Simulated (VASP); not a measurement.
Set up this calculation in VASP 6.6.1, as the native input.

```
Task                   : single point
Functional             : PBE
Potentials or basis    : VASP PAW PBE potentials, release 64 (Ni)
Cutoff                 : 600 eV
k mesh                 : 15 × 15 × 15
Occupations            : fermi-dirac, width 0.1 eV
Spin                   : no spin polarisation
Dipole correction      : no
Further INCAR settings : ALGO = Normal; EDIFF = 1e-06; NBANDS = 11
```

The structure of Ni lies in POSCAR:

```
Ni
1.0
    2.3265230022      0.0000000000      0.0000000000
    0.0000000000      2.3265230022      0.0000000000
    0.0000000000      0.0000000000      2.3265230022
Ni
1
Direct
    0.0000000000      0.0000000000      0.0000000000
```

One way to write it, as run:

INCAR

```
  PREC = Accurate
  ENCUT = 600
  EDIFF = 1E-6
  ISMEAR = -1
  SIGMA = 0.1
  LREAL = F
  LASPH = T
  NELM = 120
  ALGO = Normal
  ISIF = 2
  LWAVE = F
  LCHARG = F
  GGA = PE
  NBANDS = 11
  GGA_COMPAT = F
```

KPOINTS

```
Automatic mesh
0
Gamma
  15 15 15
```

Potentials or basis: VASP PAW PBE potentials, release 64 (Ni).

Launch:

```console
$ cat potpaw_PBE.64/Ni/POTCAR > POTCAR
$ mpirun -np 1 vasp_std > vasp.out
```

It gave:

```json
{"Pressure": "-0.2 GPa", "Band gap on the k mesh": "zero (band 5 reaches 8.14 eV, above the bottom of band 6 at 6.98 eV)"}
```

Caveat: the run has no spin polarisation.

It took 13 s on 1 thread of Intel(R) Xeon(R) Platinum 8259CL CPU @ 2.50GHz (Skylake/Cascade Lake) (shared host), peak memory 0.13 GiB.
